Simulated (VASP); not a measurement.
# AgI (F-43m) in VASP: notebook

AgI is run at these levels: PBEsol; tasks: elastic constants.

All numbers are computed with VASP 6.6.1; they aren't measurements. Logs are shortened: lines on timing, memory, paths and dates and some standing lists are left out, and cuts for length are marked.

### 1 The cell of the first run

The structure is cubic, space group F-43m (No. 216). Conventional cell: a = 6.450 Å, b = 6.450 Å, c = 6.450 Å, α = 90.00°, β = 90.00°, γ = 90.00°. Ag (site symmetry -43m) has 4 I at 2.79 Å within 3.7 Å. Within 3.7 Å of I (site symmetry -43m) lie 4 Ag at 2.79 Å.

### 2 Elastic constants, PBEsol

The input, INCAR:

```
SYSTEM = AgI
PREC = Accurate
ENCUT = 500
EDIFF = 1E-8
ISMEAR = 0
SIGMA = 0.01
LREAL = .False.
LASPH = .True.
NELM = 120
ALGO = Normal
ISIF = 3
LWAVE = .False.
LCHARG = .True.
GGA = PS
IBRION = 6
NFREE = 2
POTIM = 0.015
NSW = 1
GGA_COMPAT = .False.
```

The input, KPOINTS:

```
regular mesh
0
Gamma
  8 8 8
  0 0 0
```

The input, POSCAR:

```
AgI
1.0
    0.0000000000      3.2250367148      3.2250367148
    3.2250367148      0.0000000000      3.2250367148
    3.2250367148      3.2250367148      0.0000000000
Ag I
1 1
Direct
    0.0000000000      0.0000000000      0.0000000000
    0.7500000000      0.7500000000      0.7500000000
```

Potentials or basis: VASP PAW PBE potentials, release 64 (Ag, I).

Started as:

```console
$ cat potpaw_PBE.64/Ag/POTCAR potpaw_PBE.64/I/POTCAR > POTCAR
$ mpirun -np 1 vasp_std > vasp.out
```

OUTCAR:

```text
SYSTEM = AgI
   PREC = Accurate
   ENCUT = 500
   EDIFF = 1E-8
   ISMEAR = 0
   LREAL = .False.
   LASPH = .True.
   NELM = 120
   ISIF = 3
   GGA = PS
   IBRION = 6
   NFREE = 2
   POTIM = 0.015
   NSW = 1

 ion  position               nearest neighbor table
   1  0.000  0.000  0.000-   2 2.79   2 2.79   2 2.79   2 2.79
   2  0.750  0.750  0.750-   1 2.79   1 2.79   1 2.79   1 2.79

  LATTYP: Found a face centered cubic cell.
 ALAT       =     6.4500734296

  Lattice vectors:

 A1 = (   0.0000000000,   3.2250367148,   3.2250367148)
 A2 = (   3.2250367148,   0.0000000000,   3.2250367148)
 A3 = (   3.2250367148,   3.2250367148,   0.0000000000)

Analysis of symmetry for initial positions (statically):
=====================================================================
 Subroutine PRICEL returns:
 Original cell was already a primitive cell.

 Routine SETGRP: Setting up the symmetry group for a
 face centered cubic supercell.

 Subroutine GETGRP returns: Found 24 space group operations
 (whereof 24 operations were pure point group operations)
 out of a pool of 48 trial point group operations.

The static configuration has the point symmetry T_d .

Analysis of symmetry for dynamics (positions and initial velocities):
=====================================================================
 Subroutine PRICEL returns:
 Original cell was already a primitive cell.

 Routine SETGRP: Setting up the symmetry group for a
 face centered cubic supercell.

 Subroutine GETGRP returns: Found 24 space group operations
 (whereof 24 operations were pure point group operations)
 out of a pool of 48 trial point group operations.

The dynamic configuration has the point symmetry T_d .

 Subroutine INISYM returns: Found 24 space group operations
 (whereof 24 operations are pure point group operations),
 and found     1 'primitive' translations

----------------------------------------------------------------------------------------

                                     Primitive cell

  volume of cell :      67.0863

  direct lattice vectors                    reciprocal lattice vectors
     0.000000000  3.225036715  3.225036715    -0.155036995  0.155036995  0.155036995
     3.225036715  0.000000000  3.225036715     0.155036995 -0.155036995  0.155036995
     3.225036715  3.225036715  0.000000000     0.155036995  0.155036995 -0.155036995

  length of vectors
     4.560890661  4.560890661  4.560890661     0.268531952  0.268531952  0.268531952

  position of ions in fractional coordinates (direct lattice)
     0.000000000  0.000000000  0.000000000
     0.750000000  0.750000000  0.750000000

  ion indices of the primitive-cell ions
   primitive index   ion index
                 1           1
                 2           2

----------------------------------------------------------------------------------------

 KPOINTS: regular mesh

Automatic generation of k-mesh.
 Grid dimensions read from file:
 generate k-points for:    8    8    8

 Generating k-lattice:

  Cartesian coordinates                     Fractional coordinates (reciprocal lattice)
    -0.019379624  0.019379624  0.019379624     0.125000000  0.000000000  0.000000000
[... 112 lines left out ...]

  FORCE on cell =-STRESS in cart. coord.  units (eV):
  Direction    XX          YY          ZZ          XY          YZ          ZX
  --------------------------------------------------------------------------------------
  -------------------------------------------------------------------------------------
  Total       -0.0152059     -0.0152059     -0.0152059      0.0000000      0.0000000     -0.0000000
  in kB       -0.3631513     -0.3631513     -0.3631513      0.0000000      0.0000000     -0.0000000
  external PRESSURE =      -0.3631513 kB  Pullay stress =       0.0000000 kB
[... 89 lines left out ...]
  FREE ENERGIE OF THE ION-ELECTRON SYSTEM (eV)
  ---------------------------------------------------
  free  energy   TOTEN  =        -5.4532290463 eV

  energy  without entropy=       -5.4532290463  energy(sigma->0) =       -5.45322905

[... ionic steps 4 to 14 ...]

--------------------------------------- Ionic step       15  -------------------------------------------

 number of electron      17.9999999 magnetization

------------------------ aborting loop because EDIFF is reached ----------------------------------------
[... 67 lines left out ...]
--------------------------------------- Ionic step       17  -------------------------------------------

 number of electron      17.9999997 magnetization

 Free energy of the ion-electron system (eV)
  ---------------------------------------------------
  ext. energy  EPLUGINS =         0.00000000
  ---------------------------------------------------
  free energy    TOTEN  =        -5.45456390 eV

  energy without entropy =       -5.45456390  energy(sigma->0) =       -5.45456390

 E-fermi :   3.3305     XC(G=0):  -8.7325

 val. band max:        3.2486752024   @ k =   0.0000   0.0000   0.0000
 cond. band min:       4.4405909758   @ k =   0.0000   0.0000   0.0000
 fundamental gap:      1.1919157734
 Fermi energy:         3.3304893793

 k-point     1 :       0.0000    0.0000    0.0000
  band No.  band energies     occupation
      1      -9.7257      2.00000
      2      -1.1446      2.00000
      3      -1.1263      2.00000
      4      -1.1076      2.00000
      5       0.0619      2.00000
      6       0.0622      2.00000
      7       3.2299      2.00000
      8       3.2396      2.00000
      9       3.2487      2.00000
     10       4.4406      0.00000
     11       8.8704      0.00000
     12       8.8723      0.00000
     13       8.8747      0.00000
[... 354 lines left out ...]
  band No.  band energies     occupation
      1      -9.3642      2.00000
      2      -1.0359      2.00000
      3      -0.9646      2.00000
      4      -0.7701      2.00000
      5       0.0288      2.00000
      6       0.1075      2.00000
      7       0.3159      2.00000
      8       1.6172      2.00000
      9       2.0924      2.00000
     10       7.0552      0.00000
     11       8.5061      0.00000
     12       9.6673      0.00000
     13      10.7444      0.00000

 [... further k-points ...]

------------------------ aborting loop because EDIFF is reached ----------------------------------------

  FORCE on cell =-STRESS in cart. coord.  units (eV):
  Direction    XX          YY          ZZ          XY          YZ          ZX
  --------------------------------------------------------------------------------------
  -------------------------------------------------------------------------------------
  Total       -0.0143242     -0.0131290     -0.0131290      0.0000000     -0.0637838      0.0000000
  in kB       -0.3420945     -0.3135517     -0.3135517      0.0000000     -1.5233046      0.0000000
  external PRESSURE =      -0.3230660 kB  Pullay stress =       0.0000000 kB
[... 17 lines left out ...]
  FREE ENERGIE OF THE ION-ELECTRON SYSTEM (eV)
  ---------------------------------------------------
  free  energy   TOTEN  =        -5.4545638962 eV

  energy  without entropy=       -5.4545638962  energy(sigma->0) =       -5.45456390

 INTERNAL STRAIN TENSORS FROM STRAINED CELLS
 ============================================

 INTERNAL STRAIN TENSOR FOR ION    1 for displacements in x,y,z  (eV/Angst):
          X           Y           Z          XY          YZ          ZX
  --------------------------------------------------------------------------------
  x    -0.00000    -0.00000     0.00000     0.00000    -4.26316     0.00000
  y    -0.00000    -0.00000     0.00000     0.00000     0.00000    -4.26328
  z    -0.00000     0.00000    -0.00000    -4.26347     0.00000     0.00000

 INTERNAL STRAIN TENSORS FROM DISPLACED ATOMS
 ============================================

 INTERNAL STRAIN TENSOR FOR ION    1 for displacements in x,y,z  (eV/Angst):
          X           Y           Z          XY          YZ          ZX
  --------------------------------------------------------------------------------
  x     0.00000    -0.00000    -0.00000     0.00000    -4.25988     0.00000
  y     0.00000     0.00000     0.00000     0.00000     0.00000    -4.25988
  z    -0.00000    -0.00000     0.00000    -4.25988     0.00000     0.00000

 INTERNAL STRAIN TENSOR FOR ION    2 for displacements in x,y,z  (eV/Angst):
          X           Y           Z          XY          YZ          ZX
  --------------------------------------------------------------------------------
  x     0.00000     0.00000     0.00000     0.00000     4.25107     0.00000
  y    -0.00000     0.00000    -0.00000     0.00000     0.00000     4.25107
  z     0.00000     0.00000     0.00000     4.25107     0.00000     0.00000

 Eigenvectors and eigenvalues of the dynamical matrix
 ----------------------------------------------------

   1 f  =    3.188195 THz    20.032019 2PiTHz  106.346730 cm-1    13.185308 meV
             X         Y         Z           dx          dy          dz
      0.000000  0.000000  0.000000     0.000000    0.734851    0.000000
      4.837555  4.837555  4.837555     0.000000   -0.678229    0.000000
[... 21 lines left out ...]
   6 f/i=    0.001714 THz     0.010771 2PiTHz    0.057183 cm-1     0.007090 meV
             X         Y         Z           dx          dy          dz
      0.000000  0.000000  0.000000     0.000000    0.000000   -0.678229
      4.837555  4.837555  4.837555     0.000000    0.000000   -0.734851

--------------------------------------------------------------------------------------------------------

 ELASTIC MODULI CONTR FROM IONIC RELAXATION (kBar)
 Direction    XX          YY          ZZ          XY          YZ          ZX
 --------------------------------------------------------------------------------
 XX          -0.0000     -0.0000     -0.0000     -0.0000      0.0000      0.0000
 YY          -0.0000     -0.0000     -0.0000     -0.0000     -0.0000      0.0000
 ZZ          -0.0000     -0.0000     -0.0000      0.0000     -0.0000      0.0000
 XY          -0.0000     -0.0000      0.0000   -178.3303      0.0000      0.0000
 YZ           0.0000     -0.0000     -0.0000      0.0000   -178.3303      0.0000
 ZX           0.0000      0.0000      0.0000      0.0000      0.0000   -178.3303
 --------------------------------------------------------------------------------

 TOTAL ELASTIC MODULI (kBar)
 Direction    XX          YY          ZZ          XY          YZ          ZX
 --------------------------------------------------------------------------------
 XX         384.4364    316.5766    316.5766     -0.0000      0.0000     -0.0000
 YY         316.5766    384.4364    316.5766     -0.0000     -0.0000      0.0000
 ZZ         316.5766    316.5766    384.4364      0.0000     -0.0000     -0.0000
 XY          -0.0000     -0.0000      0.0000     98.1146      0.0000      0.0000
 YZ           0.0000     -0.0000     -0.0000      0.0000     98.1146      0.0000
 ZX          -0.0000      0.0000     -0.0000      0.0000      0.0000     98.1146
 --------------------------------------------------------------------------------
```

Wall time 24 min (1 thread of Oxide Virtual Turin-like, shared host); peak memory 0.35 GiB.

What came out:

| Property | Result |
| --- | --- |
| Elastic constants C11, C12, C44 | 38, 32, 10 GPa |
| Voigt bulk modulus | 34 GPa |
| Highest phonon frequency at Γ, LO-TO splitting left out | 106 cm⁻¹ |

Phonon frequencies in cm⁻¹ (negative: imaginary):
```
              q point        frequencies
(0.000, 0.000, 0.000)  0 0 0 106 106 106
```

Elastic tensor in Voigt notation (GPa, in the Cartesian axes of the cell as first typed):
```
38 32 32  0  0  0
32 38 32  0  0  0
32 32 38  0  0  0
 0  0  0 10  0  0
 0  0  0  0 10  0
 0  0  0  0  0 10
```

Clamped-ion elastic tensor (GPa):
```
38 32 32  0  0  0
32 38 32  0  0  0
32 32 38  0  0  0
 0  0  0 28  0  0
 0  0  0  0 28  0
 0  0  0  0  0 28
```

Caveat: the PAW data sets were made with another functional, which shifts forces and pressure a little; spin-orbit coupling is left out, which moves the levels of the heavy elements.

### 3 Elastic constants, PBEsol

The input, INCAR:

```
PREC = Accurate
ENCUT = 500
EDIFF = 1E-8
ISMEAR = 0
SIGMA = 0.01
LREAL = F
LASPH = T
NELM = 120
ALGO = Normal
ISIF = 3
LWAVE = F
LCHARG = T
GGA = PS
IBRION = 6
NFREE = 2
POTIM = 0.015
NSW = 1
GGA_COMPAT = F
```

The input, KPOINTS:

```
regular mesh
0
Gamma
  8 8 8
```

POSCAR is that of step 2.

Potentials or basis: VASP PAW PBE potentials, release 64 (Ag, I).

Started as:

```console
$ cat potpaw_PBE.64/Ag/POTCAR potpaw_PBE.64/I/POTCAR > POTCAR
$ mpirun -np 1 vasp_std > vasp.out
```

OUTCAR:

```text
PREC = Accurate
   ENCUT = 500
   EDIFF = 1E-8
   ISMEAR = 0
   LREAL = F
   LASPH = T
   NELM = 120
   ISIF = 3
   GGA = PS
   IBRION = 6
   NFREE = 2
   POTIM = 0.015
   NSW = 1

 ion  position               nearest neighbor table
   1  0.000  0.000  0.000-   2 2.79   2 2.79   2 2.79   2 2.79
   2  0.750  0.750  0.750-   1 2.79   1 2.79   1 2.79   1 2.79

  LATTYP: Found a face centered cubic cell.
 ALAT       =     6.4500734296

  Lattice vectors:

 A1 = (   0.0000000000,   3.2250367148,   3.2250367148)
 A2 = (   3.2250367148,   0.0000000000,   3.2250367148)
 A3 = (   3.2250367148,   3.2250367148,   0.0000000000)

Analysis of symmetry for initial positions (statically):
=====================================================================
[... 807 lines left out ...]
  x     0.00000    -0.00000    -0.00000     0.00000    -4.25988     0.00000
  y     0.00000     0.00000     0.00000     0.00000     0.00000    -4.25988
  z    -0.00000    -0.00000     0.00000    -4.25988     0.00000     0.00000

 INTERNAL STRAIN TENSOR FOR ION    2 for displacements in x,y,z  (eV/Angst):
          X           Y           Z          XY          YZ          ZX
  --------------------------------------------------------------------------------
  x     0.00000     0.00000     0.00000     0.00000     4.25107     0.00000
  y    -0.00000     0.00000    -0.00000     0.00000     0.00000     4.25107
  z     0.00000     0.00000     0.00000     4.25107     0.00000     0.00000

 Eigenvectors and eigenvalues of the dynamical matrix
 ----------------------------------------------------

   1 f  =    3.188195 THz    20.032019 2PiTHz  106.346730 cm-1    13.185308 meV
             X         Y         Z           dx          dy          dz
      0.000000  0.000000  0.000000     0.000000    0.734851    0.000000
      4.837555  4.837555  4.837555     0.000000   -0.678229    0.000000
[... 21 lines left out ...]
   6 f/i=    0.001714 THz     0.010771 2PiTHz    0.057183 cm-1     0.007090 meV
             X         Y         Z           dx          dy          dz
      0.000000  0.000000  0.000000     0.000000    0.000000   -0.678229
      4.837555  4.837555  4.837555     0.000000    0.000000   -0.734851

--------------------------------------------------------------------------------------------------------

 ELASTIC MODULI CONTR FROM IONIC RELAXATION (kBar)
 Direction    XX          YY          ZZ          XY          YZ          ZX
 --------------------------------------------------------------------------------
 XX          -0.0000     -0.0000     -0.0000     -0.0000      0.0000      0.0000
 YY          -0.0000     -0.0000     -0.0000     -0.0000     -0.0000      0.0000
 ZZ          -0.0000     -0.0000     -0.0000      0.0000     -0.0000      0.0000
 XY          -0.0000     -0.0000      0.0000   -178.3303      0.0000      0.0000
 YZ           0.0000     -0.0000     -0.0000      0.0000   -178.3303      0.0000
 ZX           0.0000      0.0000      0.0000      0.0000      0.0000   -178.3303
 --------------------------------------------------------------------------------

 TOTAL ELASTIC MODULI (kBar)
 Direction    XX          YY          ZZ          XY          YZ          ZX
 --------------------------------------------------------------------------------
 XX         384.4364    316.5766    316.5766     -0.0000      0.0000     -0.0000
 YY         316.5766    384.4364    316.5766     -0.0000     -0.0000      0.0000
 ZZ         316.5766    316.5766    384.4364      0.0000     -0.0000     -0.0000
 XY          -0.0000     -0.0000      0.0000     98.1146      0.0000      0.0000
 YZ           0.0000     -0.0000     -0.0000      0.0000     98.1146      0.0000
 ZX          -0.0000      0.0000     -0.0000      0.0000      0.0000     98.1146
 --------------------------------------------------------------------------------
```

stdout:

```text
POSCAR found type information on POSCAR AgI
 POSCAR found :  2 types and       2 ions
 scaLAPACK will be used
 -----------------------------------------------------------------------------
|                                                                             |
|                                                                             |
|     You enforced a specific xc type in the INCAR file but a different       |
|     I HOPE YOU KNOW WHAT YOU ARE DOING!                                     |
[... 32 lines left out ...]
 Finite differences progress:
 bond charge predicted
 Finite differences progress:
 bond charge predicted
 Finite differences progress:
 bond charge predicted
 Finite differences progress:
 bond charge predicted
 Finite differences progress:
 bond charge predicted
 Finite differences progress:
 bond charge predicted
 Finite differences progress:
```

It took 24 min on 1 thread of Oxide Virtual Turin-like, shared host; peak memory 0.36 GiB.

Results:

| Quantity | Value |
| --- | --- |
| Elastic constants C11, C12, C44 | 38, 32, 10 GPa |
| Voigt bulk modulus | 34 GPa |
| Highest phonon frequency at Γ, LO-TO splitting left out | 106 cm⁻¹ |

Phonon frequencies in cm⁻¹ (negative: imaginary):
```
              q point        frequencies
(0.000, 0.000, 0.000)  0 0 0 106 106 106
```

Elastic tensor in Voigt notation (GPa, in the Cartesian axes of the cell as first typed):
```
38 32 32  0  0  0
32 38 32  0  0  0
32 32 38  0  0  0
 0  0  0 10  0  0
 0  0  0  0 10  0
 0  0  0  0  0 10
```

Clamped-ion elastic tensor (GPa):
```
38 32 32  0  0  0
32 38 32  0  0  0
32 32 38  0  0  0
 0  0  0 28  0  0
 0  0  0  0 28  0
 0  0  0  0  0 28
```

Caveat: the PAW data sets were made with another functional, which shifts forces and pressure a little; spin-orbit coupling is left out, which moves the levels of the heavy elements.
